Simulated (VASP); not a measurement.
A run of VASP 6.6.1:

Contents of INCAR:

```
  ALGO = Normal
  EDIFF = 1E-6
  ENCUT = 600
  GGA = PE
  GGA_COMPAT = False
  ISIF = 2
  ISMEAR = 0
  LASPH = True
  LCHARG = False
  LREAL = False
  LWAVE = False
  NBANDS = 31
  NELM = 120
  PREC = Accurate
  SIGMA = 0.2
```

Contents of KPOINTS:

```
k-points
0
Gamma
  3 3 3
```

The input POSCAR:

```
Be3CdTe4
1.0
    5.9107521170      0.0000000000      0.0000000000
    0.0000000000      5.9107521170      0.0000000000
    0.0000000000      0.0000000000      5.9107521170
Be Cd Te
3 1 4
Direct
    0.0000000000      0.5000000000      0.5000000000
    0.5000000000      0.5000000000      0.0000000000
    0.5000000000      0.0000000000      0.5000000000
    0.0000000000      0.0000000000      0.0000000000
    0.7308212719      0.7308212719      0.2691787281
    0.7308212719      0.2691787281      0.7308212719
    0.2691787281      0.7308212719      0.7308212719
    0.2691787281      0.2691787281      0.2691787281
```

Potentials or basis: VASP PAW PBE potentials, release 64 (Be, Cd, Te).

Launch:

```sh
$ cat potpaw_PBE.64/Be/POTCAR potpaw_PBE.64/Cd/POTCAR potpaw_PBE.64/Te/POTCAR > POTCAR
$ mpirun -np 1 vasp_std > vasp.out
```

Hardware: 1 thread of Intel Xeon 8481C, with other jobs on the host.

Task: How long does it take, and how much memory?

Result: Wall time 40 s on 1 thread of Intel Xeon 8481C, on a shared host, peak memory 0.32 GiB. Counts: scf iterations 14, k points 4.
